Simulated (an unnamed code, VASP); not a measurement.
**Two plane-wave programs on Si2Mo**

```
Si Mo
1.0
    -1.56673    1.48327    4.01758
     1.48240   -1.46216    3.97457
     1.63828    1.53371   -4.00897
Si Mo
2 1
Direct
  0.33504 0.33323 0.99962
  0.66497 0.66676 0.00038
  0.99999 0.00000 0.00000
```

Change from the starting cell: all atoms moved at random, sigma 0.1 Å a component, cell strained at random, sigma 0.03; relaxed back.

Alike in both runs: functional PBEsol; k mesh 14 × 14 × 14; occupations gaussian, width 0.15 eV; no spin polarisation.

The unnamed code relaxed the structure, and its values are those at the end. VASP's run is a single point on that final structure, the one shown.

```csv
,VASP,unnamed code
version,VASP 6.6.1,unnamed code
potentials or method,"VASP PAW PBE potentials, release 64 (Si, Mo_sv)","scalar-relativistic, plane waves, PAW"
plane-wave cutoff (eV),520,420
valence electrons in the cell,22,22
```

|  | VASP | unnamed code | unnamed code less VASP |
| --- | --- | --- | --- |
| gap on the k mesh at the Fermi level (eV) | none | none | - |
| pressure (GPa) | 14.7 | 14.2 | -0.53 |
| rms of the force components (eV/Å) | 0.005 | 0.001 | -0.0035 |

VASP's potentials were made for PBE, not for PBEsol. A gap of «none» marks a metal or a gap that the smearing closes. The unnamed code's warnings: stress scf threshold loose.

Cost of the runs:

- unnamed code: 7.5 min of wall time on 1 thread of an Arm Neoverse V2, started by `dft run input.yaml --threads 1 --pin off --max-ram 2560MiB --backend cpu --events-out ev --progress --plain --runs-dir out`.

Each run was timed once on a host shared with other jobs, which can slow it. The unnamed code's time covers its whole relaxation, of 7 steps. The unnamed code was a development build.
